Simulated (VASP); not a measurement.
Write the native input for VASP 6.6.1 that does the following.

| Item | Value |
| --- | --- |
| Task | relaxation of cell and atoms |
| Functional | PBE |
| Potentials or basis | VASP PAW PBE potentials, release 64 (Si, Pb_d, O) |
| Cutoff | 600 eV |
| k mesh | 6 × 6 × 2 |
| Occupations | gaussian, width 0.1 eV |
| Spin | no spin polarisation |
| Dipole correction | no |
| Further INCAR settings | ALGO = Normal; EDIFF = 1e-07; IBRION = 2; EDIFFG = -0.04; NSW = 90; ISIF = 3 |

The structure of Si2PbO3 lies in POSCAR:

```
Si2PbO3
1.0
    3.2699425400      0.0000000000      0.0000000000
   -1.6349712700      2.8318533100      0.0000000000
    0.0000000000      0.0000000000      7.8342079400
Si Pb O
2 1 3
Direct
    0.6666666700      0.3333333300      0.1093138100
    0.3333333300      0.6666666700      0.8906861900
    0.0000000000      0.0000000000      0.5000000000
    0.0000000000      0.0000000000      0.0000000000
    0.3333333300      0.6666666700      0.2186276200
    0.6666666700      0.3333333300      0.7813723800
```

The input as run:

INCAR

```
  ALGO = Normal
  EDIFF = 1E-7
  EDIFFG = -0.04
  ENCUT = 600
  GGA = PE
  GGA_COMPAT = False
  IBRION = 2
  ISIF = 3
  ISMEAR = 0
  LASPH = True
  LCHARG = False
  LREAL = False
  LWAVE = False
  NELM = 120
  NELMIN = 4
  NSW = 90
  PREC = Accurate
  SIGMA = 0.1
```

KPOINTS

```
k-points
0
Gamma
  6 6 2
```

Potentials or basis: VASP PAW PBE potentials, release 64 (Si, Pb_d, O).

The run is started by

```sh
$ cat potpaw_PBE.64/Si/POTCAR potpaw_PBE.64/Pb_d/POTCAR potpaw_PBE.64/O/POTCAR > POTCAR
$ mpirun -np 1 vasp_std > vasp.out
```

It gave:

| Property | Result |
| --- | --- |
| Relaxed volume | 14.29 Å³/atom |
| Relaxed cell | a = 3.100 Å, b = 3.100 Å, c = 10.298 Å, α = 90.00°, β = 90.00°, γ = 120.00° |
| Space group after relaxing (to 0.1 Å) | P-3m1 (No. 164) |
| Energy gained by relaxing | 385.3 meV/atom |
| Ionic steps | 17 |
| Pressure after relaxing | -0.2 GPa |
| Largest force after relaxing | 0.011 eV/Å |
| Band gap on the k mesh | zero (bands 20 and 21 overlap by 1.08 eV) |

Caveat: the k points lie up to 0.39 Å⁻¹ apart in the final cell, too coarse for converged energies and pressures of a metal; the volume moved by over 15 % at a fixed basis, so the end points are rough; spin-orbit coupling is left out, which moves the levels of the heavy elements.

Run time: 10 min on 1 thread of Intel Xeon 8481C, with other jobs on the host, peak memory 0.24 GiB.
